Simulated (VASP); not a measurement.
## Sb5O: single point with PBE

Crystal: Sb5O.

```
Sb O
1.0
     0.00000    4.31481    4.31481
     4.31481    0.00000    4.31481
     4.31481    4.31481    0.00000
Sb O
5 1
Direct
  0.25000 0.25000 0.25000
  0.11726 0.62758 0.62758
  0.62758 0.62758 0.62758
  0.62758 0.11726 0.62758
  0.62758 0.62758 0.11726
  0.00000 0.00000 0.00000
```

The cell was generated, and may not be a known phase.

```yaml
Program: VASP 6.6.1
Task: single point
Functional: PBE
Potentials_or_basis: VASP PAW PBE potentials, release 64 (Sb, O)
Cutoff: 520 eV
k_mesh: 4 × 4 × 4
Occupations: gaussian, width 0.1 eV
Spin: no spin polarisation
Dipole_correction: no
Further_INCAR_settings: ALGO = Normal; EDIFF = 1e-06; NBANDS = 24
```

```yaml
Pressure: 0.0 GPa
Largest_force: 0.032 eV/Å
Band_gap_on_the_k_mesh: zero (an odd number of electrons rules out a gap without spin polarisation)
```

Forces in eV/Å, atoms in the order of the input:
```
Sb   0.000  0.000  0.000
Sb  -0.018  0.018  0.018
Sb  -0.018 -0.018 -0.018
Sb   0.018 -0.018  0.018
Sb   0.018  0.018 -0.018
O    0.000  0.000  0.000
```

Levels at points of the mesh, in eV from the Fermi level:
| k point | band 13 | band 14 | band 15 | band 16 | band 17 | band 18 |
| --- | --- | --- | --- | --- | --- | --- |
| (0.00, 0.00, 0.00) | -1.32 | -1.32 | -1.32 | 0.66 | 0.66 | 0.66 |
| (0.50, 0.00, 0.00) | -0.83 | -0.83 | -0.24 | -0.03 | 0.55 | 0.55 |
| (0.50, 0.50, 0.00) | -0.64 | -0.54 | -0.39 | -0.07 | -0.07 | 0.09 |

It took 72 s on 1 thread of Intel Xeon 8481C, with other jobs on the host, peak memory 0.32 GiB.

Caveat: spin-orbit coupling is left out, which moves the levels of the heavy elements; an odd number of electrons without spin polarisation forces a metal; a magnetic or distorted state may lie lower.
